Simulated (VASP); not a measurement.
# LiNbO3 (R-3) in VASP: a series of runs

LiNbO3 is run at these levels: LDA; tasks: relaxation of shape and atoms at fixed volume, single point.

Program: VASP 6.6.1. These are calculated values, not measurements. Logs are shortened: lines on timing, memory, paths and dates and some standing lists are left out, and cuts for length are marked.

### 1 The cell of the first run

The structure is trigonal, space group R-3 (No. 148). Conventional cell: a = 5.020 Å, b = 5.020 Å, c = 13.250 Å, α = 90.00°, β = 90.00°, γ = 120.00°. Li (site symmetry 3) has 6 O at 2.00 to 2.10 Å within 2.6 Å. Within 2.5 Å of Nb (site symmetry 3) lie 6 O at 1.85 to 2.06 Å. Within 2.7 Å of O (site symmetry 1) lie 2 Nb at 1.85 to 2.06 Å and 2 Li at 2.00 to 2.10 Å and 3 O at 2.56 to 2.63 Å.

### 2 Relaxation of shape and atoms at fixed volume, LDA (9.64 Å³/atom)

INCAR reads:

```
SYSTEM = LiNbO3
  PREC = Accurate
  ENCUT = 600
  EDIFF = 1E-6
  ISMEAR = 0
  SIGMA = 0.02
  LREAL = .False.
  LASPH = .True.
  NELM = 60
  ALGO = Normal
  ISIF = 4
  LWAVE = .False.
  LCHARG = .False.
  GGA = CA
  IBRION = 2
  NSW = 50
  EDIFFG = -0.01
```

KPOINTS reads:

```
Automatic mesh
0
Gamma
  6 6 6
  0 0 0
```

POSCAR reads:

```
LiNbO3
1.0
    2.5101197357      1.4492183051      4.4167293933
   -2.5101197357      1.4492183051      4.4167293933
    0.0000000000     -2.8984366102      4.4167293933
Li Nb O
2 2 6
Direct
    0.3570871847      0.3570871847      0.3570871847
    0.6429128153      0.6429128153      0.6429128153
    0.1426028821      0.1426028821      0.1426028821
    0.8573971179      0.8573971179      0.8573971179
    0.5591342993      0.9539752058      0.2292741800
    0.2292741800      0.5591342993      0.9539752058
    0.9539752058      0.2292741800      0.5591342993
    0.4408657007      0.0460247942      0.7707258200
    0.7707258200      0.4408657007      0.0460247942
    0.0460247942      0.7707258200      0.4408657007
```

Potentials or basis: VASP PAW LDA potentials, release 64 (Li_sv, Nb_sv, O).

Run with:

```bash
cat potpaw_LDA.64/Li_sv/POTCAR potpaw_LDA.64/Nb_sv/POTCAR potpaw_LDA.64/O/POTCAR > POTCAR
mpirun -np 1 vasp_std > vasp.out
```

OUTCAR:

```text
SYSTEM = LiNbO3
   PREC = Accurate
   ENCUT = 600
   EDIFF = 1E-6
   ISMEAR = 0
   LREAL = .False.
   LASPH = .True.
   NELM = 60
   ISIF = 4
   GGA = CA
   IBRION = 2
   NSW = 50
   EDIFFG = -0.01

 ion  position               nearest neighbor table
   1  0.357  0.357  0.357-   9 2.00   8 2.00  10 2.00   7 2.10   6 2.10   5 2.10
   2  0.643  0.643  0.643-   6 2.00   5 2.00   7 2.00  10 2.10   9 2.10   8 2.10
   3  0.143  0.143  0.143-  10 1.85   8 1.85   9 1.85   7 2.06   6 2.06   5 2.06   4 2.97   4 2.97
                             4 2.97
   4  0.857  0.857  0.857-   7 1.85   5 1.85   6 1.85  10 2.06   9 2.06   8 2.06   3 2.97   3 2.97
                             3 2.97
   5  0.559  0.954  0.229-   4 1.85   2 2.00   3 2.06   1 2.10
   6  0.229  0.559  0.954-   4 1.85   2 2.00   3 2.06   1 2.10
   7  0.954  0.229  0.559-   4 1.85   2 2.00   3 2.06   1 2.10
   8  0.441  0.046  0.771-   3 1.85   1 2.00   4 2.06   2 2.10
   9  0.771  0.441  0.046-   3 1.85   1 2.00   4 2.06   2 2.10
  10  0.046  0.771  0.441-   3 1.85   1 2.00   4 2.06   2 2.10

  LATTYP: Found a trigonal (rhomboedric) cell.
 ALAT       =     5.2828432985
 COS(alpha) =     0.5484733223

  Lattice vectors:

 A1 = (   2.5101197357,   1.4492183051,   4.4167293933)
 A2 = (  -2.5101197357,   1.4492183051,   4.4167293933)
 A3 = (   0.0000000000,  -2.8984366102,   4.4167293933)

Analysis of symmetry for initial positions (statically):
=====================================================================
 Subroutine PRICEL returns:
 Original cell was already a primitive cell.

 Routine SETGRP: Setting up the symmetry group for a
 trigonal (rhombohedral) supercell.

 Subroutine GETGRP returns: Found  6 space group operations
 (whereof  6 operations were pure point group operations)
 out of a pool of 12 trial point group operations.

The static configuration has the point symmetry S_6 .

Analysis of symmetry for dynamics (positions and initial velocities):
=====================================================================
 Subroutine PRICEL returns:
 Original cell was already a primitive cell.

 Routine SETGRP: Setting up the symmetry group for a
 trigonal (rhombohedral) supercell.

 Subroutine GETGRP returns: Found  6 space group operations
 (whereof  6 operations were pure point group operations)
 out of a pool of 12 trial point group operations.

The dynamic configuration has the point symmetry S_6 .

 Subroutine INISYM returns: Found  6 space group operations
 (whereof  6 operations are pure point group operations),
 and found     1 'primitive' translations

----------------------------------------------------------------------------------------

                                     Primitive cell

  volume of cell :      96.4007

  direct lattice vectors                    reciprocal lattice vectors
     2.510119736  1.449218305  4.416729393     0.199193685  0.115004528  0.075470626
    -2.510119736  1.449218305  4.416729393    -0.199193685  0.115004528  0.075470626
     0.000000000 -2.898436610  4.416729393     0.000000000 -0.230009055  0.075470626

  length of vectors
     5.282843299  5.282843299  5.282843299     0.242074329  0.242074329  0.242074329

  position of ions in fractional coordinates (direct lattice)
     0.357087185  0.357087185  0.357087185
     0.642912815  0.642912815  0.642912815
     0.142602882  0.142602882  0.142602882
     0.857397118  0.857397118  0.857397118
     0.559134299  0.953975206  0.229274180
     0.229274180  0.559134299  0.953975206
     0.953975206  0.229274180  0.559134299
     0.440865701  0.046024794  0.770725820
     0.770725820  0.440865701  0.046024794
     0.046024794  0.770725820  0.440865701

  ion indices of the primitive-cell ions
   primitive index   ion index
                 1           1
                 2           2
                 3           3
                 4           4
                 5           5
                 6           6
                 7           7
                 8           8
                 9           9
                10          10

----------------------------------------------------------------------------------------

 KPOINTS: Automatic mesh

Automatic generation of k-mesh.
 Grid dimensions read from file:
 generate k-points for:    6    6    6

 Generating k-lattice:

  Cartesian coordinates                     Fractional coordinates (reciprocal lattice)
     0.033198948  0.019167421  0.012578438     0.166666667  0.000000000 -0.000000000
    -0.033198948  0.019167421  0.012578438     0.000000000  0.166666667 -0.000000000
     0.000000000 -0.038334843  0.012578438    -0.000000000 -0.000000000  0.166666667

  Length of vectors
     0.040345722  0.040345722  0.040345722

  Shift w.r.t. Gamma in fractional coordinates (k-lattice)
     0.000000000  0.000000000  0.000000000

 Subroutine IBZKPT returns following result:
 ===========================================

 Found     40 irreducible k-points:

 Following reciprocal coordinates:
            Coordinates               Weight
  0.000000  0.000000  0.000000      1.000000
  0.166667  0.000000 -0.000000      6.000000
  0.333333  0.000000  0.000000      6.000000
  0.500000  0.000000 -0.000000      3.000000
  0.166667  0.166667 -0.000000      6.000000
  0.333333  0.166667  0.000000      6.000000
[... 16 lines left out ...]
  0.333333  0.333333  0.166667      6.000000
  0.500000  0.333333  0.166667      6.000000
 [... further k-points ...]
   k-points           NKPTS =     40   k-points in BZ     NKDIM =     40   number of bands    NBANDS=     40
   number of dos      NEDOS =    301   number of ions     NIONS =     10
   total plane-waves  NPLWV =  74088
   dimension x,y,z NGX =    42 NGY =   42 NGZ =   42
   dimension x,y,z NGXF=    84 NGYF=   84 NGZF=   84
   ions per type =               2   2   6
   NGX,Y,Z   is equivalent  to a cutoff of  13.22, 13.22, 13.22 a.u.
   NGXF,Y,Z  is equivalent  to a cutoff of  26.43, 26.43, 26.43 a.u.
 SYSTEM =  LiNbO3
   PREC   = accura    normal or accurate (medium, high low for compatibility)
   ISTART =      0    job   : 0-new  1-cont  2-samecut
   ICHARG =      2    charge: 1-file 2-atom 10-const
   ISPIN  =      1    spin polarized calculation?
   LNONCOLLINEAR =      F non collinear calculations
   LSORBIT =      F    spin-orbit coupling
   LASPH  =      T    aspherical Exc in radial PAW
   ENCUT  =  600.0 eV  44.10 Ry    6.64 a.u.  10.55 10.55 10.55*2*pi/ulx,y,z
   NELM   =     60;   NELMIN=  2; NELMDL= -5     # of ELM steps
   EDIFF  = 0.1E-05   stopping-criterion for ELM
   LREAL  =      F    real-space projection
   EDIFFG = -.1E-01   stopping-criterion for IOM
   NSW    =     50    number of steps for IOM
   IBRION =      2    ionic relax: 0-MD 1-quasi-New 2-CG
   NFREE  =      1    steps in history (QN), initial steepest desc. (CG)
   ISIF   =      4    stress and relaxation
   ISYM   =      2    0-nonsym 1-usesym 2-fastsym
   POTIM  = 0.5000    time-step for ionic-motion
   TEBEG  =    0.0;   TEEND  =   0.0 temperature during run
   PSTRESS=    0.0 pullay stress
   NELECT =      68.0000    total number of electrons
   NUPDOWN=      -1.0000    fix difference up-down
   EMIN   =  10.00;   EMAX   =-10.00  energy-range for DOS
   EFERMI =   0.00;   METHOD = LEGACY
   ISMEAR =     0;   SIGMA  =   0.02  broadening in eV -4-tet -1-fermi 0-gaus
   EFERMI_NEDOS =   21; number of points for ismear=-14 and -15
   IALGO  =     38    algorithm
   IMIX   =      4    mixing-type and parameters
     AMIX     =   0.40;   BMIX     =  1.00
     AMIX_MAG =   1.60;   BMIX_MAG =  1.00
  volume/ion in A,a.u.               =       9.64        65.05
  Fermi-wavevector in a.u.,A,eV,Ry     =   1.457307  2.753911 28.895285  2.123744
  Thomas-Fermi vector in A             =   2.574124
   LORBIT       =      0    0 simple, 1 ext, 2 COOP (PROOUT), +10 PAW based schemes
   GGA     = CA    functional components
   LHFCALC =     F    Hartree Fock is set to
   AEXX    =    0.0000 exact exchange contribution
   IVDW    =     0    specifies the selected vdW correction
   LEPSILON=     F    determine dielectric tensor
   LRPA    =     F    only Hartree local field effects (RPA)
 conjugate gradient relaxation of ions
 non-spin polarized calculation
 Gauss-broadening in eV      SIGMA  =   0.02
  energy-cutoff  :      600.00
  volume of cell :       96.40
 maximum number of plane-waves:      3230
   NGX = 21   NGY = 21   NGZ = 21

--------------------------------------- Ionic step        1  -------------------------------------------

 number of electron      68.0000005 magnetization

 Free energy of the ion-electron system (eV)
  ---------------------------------------------------
  ext. energy  EPLUGINS =         0.00000000
  ---------------------------------------------------
  free energy    TOTEN  =       -86.83959355 eV

  energy without entropy =      -86.83959355  energy(sigma->0) =      -86.83959355

------------------------ aborting loop because EDIFF is reached ----------------------------------------

  FORCE on cell =-STRESS in cart. coord.  units (eV):
  Direction    XX          YY          ZZ          XY          YZ          ZX
  --------------------------------------------------------------------------------------
  -------------------------------------------------------------------------------------
  Total        9.7839135      9.7839135      7.9995672     -0.0000000      0.0000000      0.0000000
  in kB      162.6083694    162.6083694    132.9525841     -0.0000004      0.0000000      0.0000000
  external PRESSURE =     152.7231076 kB  Pullay stress =       0.0000000 kB
[... 113 lines left out ...]
  FREE ENERGIE OF THE ION-ELECTRON SYSTEM (eV)
  ---------------------------------------------------
  free  energy   TOTEN  =       -86.8829411688 eV

  energy  without entropy=      -86.8829411688  energy(sigma->0) =      -86.88294117

[... ionic steps 4 to 8 ...]

--------------------------------------- Ionic step        9  -------------------------------------------

 number of electron      68.0000006 magnetization

------------------------ aborting loop because EDIFF is reached ----------------------------------------
[... 83 lines left out ...]
--------------------------------------- Ionic step       11  -------------------------------------------

 number of electron      68.0000006 magnetization

 Free energy of the ion-electron system (eV)
  ---------------------------------------------------
  ext. energy  EPLUGINS =         0.00000000
  ---------------------------------------------------
  free energy    TOTEN  =       -86.88876332 eV

  energy without entropy =      -86.88876332  energy(sigma->0) =      -86.88876332

 E-fermi :   4.2520     XC(G=0): -11.8499

 val. band max:        4.1438246935   @ k =  -0.3333  -0.3333   0.1667
 cond. band min:       7.9853061826   @ k =   0.5000   0.0000  -0.1667
 fundamental gap:      3.8414814891
 Fermi energy:         4.2519913629

 k-point     1 :       0.0000    0.0000    0.0000
  band No.  band energies     occupation
      1     -49.4264      2.00000
      2     -49.2982      2.00000
      3     -36.6146      2.00000
      4     -36.5929      2.00000
      5     -26.2539      2.00000
      6     -26.2539      2.00000
[... 1021 lines left out ...]
     39       9.5403      0.00000
     40       9.7529      0.00000

 [... further k-points ...]

------------------------ aborting loop because EDIFF is reached ----------------------------------------

  FORCE on cell =-STRESS in cart. coord.  units (eV):
  Direction    XX          YY          ZZ          XY          YZ          ZX
  --------------------------------------------------------------------------------------
  -------------------------------------------------------------------------------------
  Total        6.3714783      6.3714783      6.3567198     -0.0000000      0.0000000     -0.0000000
  in kB      105.8937911    105.8937911    105.6485067     -0.0000002      0.0000000     -0.0000000
  external PRESSURE =     105.8120296 kB  Pullay stress =       0.0000000 kB
[... 25 lines left out ...]
  FREE ENERGIE OF THE ION-ELECTRON SYSTEM (eV)
  ---------------------------------------------------
  free  energy   TOTEN  =       -86.8887633157 eV

  energy  without entropy=      -86.8887633157  energy(sigma->0) =      -86.88876332

 reached required accuracy - stopping structural energy minimisation
```

Wall time 8.5 min (1 thread of Intel Xeon 6975P-C (Granite Rapids), shared host); peak memory 0.32 GiB.

Results:

* Free energy: -86.8888 eV
* Energy gained by relaxing: 4.9 meV/atom
* Ionic steps: 11
* Pressure after relaxing: 10.6 GPa
* Largest force after relaxing: 0.005 eV/Å
* Band gap on the k mesh: 3.84 eV (least direct gap 3.89 eV)

Forces on the atoms (eV/Å):
```
Li   0.000  0.000  0.003
Li   0.000  0.000 -0.003
Nb   0.000  0.000  0.005
Nb   0.000  0.000 -0.005
O    0.002  0.000  0.000
O   -0.001  0.001  0.000
O   -0.001 -0.002  0.000
O   -0.002  0.000  0.000
O    0.001 -0.001  0.000
O    0.001  0.002  0.000
```

The path:
| step | energy change (eV) | largest force (eV/Å) | pressure (GPa) | volume (Å³) |
| --- | --- | --- | --- | --- |
| 1 | 0.0000 | 0.6779 | 15.27 | 96.40 |
| 2 | -0.0265 | 0.4483 | 8.70 | 96.40 |
| 3 | -0.0433 | 0.2049 | 11.16 | 96.40 |
| 4 | -0.0484 | 0.0535 | 10.74 | 96.40 |
| 5 | -0.0487 | 0.0356 | 10.60 | 96.40 |
| 6 | -0.0490 | 0.0165 | 10.62 | 96.40 |
| 7 | -0.0491 | 0.0166 | 10.63 | 96.40 |
| 8 | -0.0491 | 0.0109 | 10.58 | 96.40 |
| 9 | -0.0492 | 0.0107 | 10.54 | 96.40 |
| 10 | -0.0492 | 0.0121 | 10.61 | 96.40 |
| 11 | -0.0492 | 0.0045 | 10.58 | 96.40 |

Final structure:
```
Li Nb O
1.0
     2.51982    1.45482    4.38280
    -2.51982    1.45482    4.38280
     0.00000   -2.90963    4.38280
Li Nb O
2 2 6
Direct
  0.35742 0.35742 0.35742
  0.64258 0.64258 0.64258
  0.14176 0.14176 0.14176
  0.85824 0.85824 0.85824
  0.55813 0.95256 0.23446
  0.23446 0.55813 0.95256
  0.95256 0.23446 0.55813
  0.44187 0.04744 0.76554
  0.76554 0.44187 0.04744
  0.04744 0.76554 0.44187
```

Levels at points of the mesh, in eV from the valence-band top:
```tsv
k point	band 30	band 31	band 32	band 33	band 34	band 35	band 36	band 37	band 38	band 39
(0.00, 0.00, 0.00)	-0.68	-0.57	-0.24	-0.24	-0.17	4.20	4.82	4.82	4.93	5.35
(0.50, 0.00, 0.00)	-0.66	-0.39	-0.29	-0.18	-0.14	3.90	3.95	4.91	4.95	5.50
(0.50, 0.50, 0.00)	-0.85	-0.38	-0.34	-0.30	-0.14	3.89	4.57	4.86	4.88	5.45
(0.50, 0.50, 0.50)	-0.62	-0.48	-0.48	-0.30	-0.30	4.29	4.87	4.87	5.35	5.35
```

Caveat: the cutoff is under 1.25 times the usual one of these potentials, so pressure, stress and relaxed cells hold a basis-set (Pulay) error. A k mesh can miss the band edges.

(Part 1 of 2 ends here.)
